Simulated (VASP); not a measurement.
A run of VASP 6.6.1:

INCAR

```
ALGO = Normal ; EDIFF = 1E-6
ENCUT = 600 ; GGA = PE
GGA_COMPAT = F ; ISIF = 2
ISMEAR = 0 ; LASPH = T
LCHARG = F ; LREAL = F
LWAVE = F ; NBANDS = 42
NELM = 120 ; PREC = Accurate
SIGMA = 0.2
```

Contents of KPOINTS:

```
k-points
0
Gamma
  4 4 4
```

POSCAR

```
Ta5Cu
1.0
    5.5707988660      0.0000000000      0.0000000000
   -2.7853994330      4.8244533373      0.0000000000
    0.0000000000      0.0000000000      4.5278254909
Ta Cu
5 1
Direct
    0.5000000000      0.0000000000      0.5000000000
    0.5000000000      0.5000000000      0.5000000000
    0.0000000000      0.5000000000      0.5000000000
    0.3333333333      0.6666666667      0.0000000000
    0.6666666667      0.3333333333      0.0000000000
    0.0000000000      0.0000000000      0.0000000000
```

Potentials or basis: VASP PAW PBE potentials, release 64 (Ta_pv, Cu).

Command:

```console
$ cat potpaw_PBE.64/Ta_pv/POTCAR potpaw_PBE.64/Cu/POTCAR > POTCAR
$ mpirun -np 1 vasp_std > vasp.out
```

Hardware: 1 thread of Intel Xeon 8481C (shared host).

**Question.** How long does it take, and how much memory?

**Answer.** It took 2.1 min on 1 thread of Intel Xeon 8481C, on a shared host, peak memory 0.31 GiB. Counts: scf iterations 25, k points 12.
